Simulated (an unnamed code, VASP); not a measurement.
## Si2W3: VASP beside the unnamed code

The input INCAR:

```
SYSTEM = Si2W3
PREC = Accurate
ENCUT = 600
EDIFF = 1E-7
ISMEAR = 0
SIGMA = 0.1
LREAL = .FALSE.
LASPH = .TRUE.
NELM = 100
ALGO = Fast
ISIF = 3
LWAVE = .FALSE.
LCHARG = .FALSE.
GGA = PE
IBRION = 2
NSW = 100
EDIFFG = -0.01
KPAR = 4
```

File KPOINTS:

```
regular mesh
0
G
  6 6 12
  0 0 0
```

Contents of POSCAR:

```
Si2W3
1.0
    6.6158471100      0.0000000000      0.0000000000
    0.0000000000      6.6158471100      0.0000000000
    0.0000000000      0.0000000000      3.3435049100
Si W
4 6
Direct
    0.6339980100      0.1339980100      0.0000000000
    0.3660019900      0.8660019900      0.0000000000
    0.1339980100      0.3660019900      0.0000000000
    0.8660019900      0.6339980100      0.0000000000
    0.0000000000      0.0000000000      0.0000000000
    0.5000000000      0.5000000000      0.0000000000
    0.1598410200      0.6598410200      0.5000000000
    0.8401589800      0.3401589800      0.5000000000
    0.6598410200      0.8401589800      0.5000000000
    0.3401589800      0.1598410200      0.5000000000
```

Input for the unnamed code:

```yaml
crystal:
  lattice:
    - [6.61584711, 0.0, 0.0]
    - [0.0, 6.61584711, 0.0]
    - [0.0, 0.0, 3.34350491]
  atoms:
    - { symbol: Si, position: [0.63399801, 0.13399801, 0.0] }
    - { symbol: Si, position: [0.36600199, 0.86600199, 0.0] }
    - { symbol: Si, position: [0.13399801, 0.36600199, 0.0] }
    - { symbol: Si, position: [0.86600199, 0.63399801, 0.0] }
    - { symbol: W, position: [0.0, 0.0, 0.0] }
    - { symbol: W, position: [0.5, 0.5, 0.0] }
    - { symbol: W, position: [0.15984102, 0.65984102, 0.5] }
    - { symbol: W, position: [0.84015898, 0.34015898, 0.5] }
    - { symbol: W, position: [0.65984102, 0.84015898, 0.5] }
    - { symbol: W, position: [0.34015898, 0.15984102, 0.5] }
basis:
  ecutwfc: 420
kpoints:
  mp_grid: { grid: [6, 6, 12] }
hamiltonian:
  xc: pbe
scf:
  occupations: { method: gaussian, width: 0.1 }
output:
  forces: true
  stress: true
  eigenvalues: true
relax:
  adjacent_minimum: "off"
  f_tol: 0.01
  max_steps: 80
  cell: { stress_tol: 0.05 }
```

Alike in both runs: task relaxation of cell and atoms; functional PBE; k mesh 6 × 6 × 12; occupations gaussian, width 0.1 eV; no spin polarisation.

```csv
,VASP,unnamed code
version,VASP 6.6.1,unnamed code
potentials or method,"VASP PAW PBE potentials, release 64 (Si, W_sv)","scalar-relativistic, plane waves, PAW"
plane-wave cutoff (eV),600,420
valence electrons in the cell,100,100
```

VASP gave:

| Quantity | Value |
| --- | --- |
| gap on the k mesh at the Fermi level, each at its own relaxed structure (eV) | none |
| relaxed volume (Å³/atom) | 14.56 |
| relaxed length of the cell vector where the two differ most in proportion (Å) | 3.320 |

Which values does the unnamed code return?

gap on the k mesh at the Fermi level, each at its own relaxed structure (eV): none; relaxed volume (Å³/atom): 14.56; relaxed length of the cell vector where the two differ most in proportion (Å): 3.318.

A gap of «none» marks a metal or a gap that the smearing closes.

Neither program's run includes spin-orbit coupling.

How long it took:

- unnamed code: 195 s of wall time on 1 thread of an Intel Xeon Platinum 8259CL (Skylake/Cascade Lake), started by `dft run input.yaml --threads 1 --pin off --max-ram 2560MiB --backend cpu --events-out ev --progress --plain --runs-dir out`.

Each time is that of a single run on a host shared with other jobs, which can slow it. The unnamed code's time covers its whole relaxation, of 5 steps. The unnamed code was a development build.
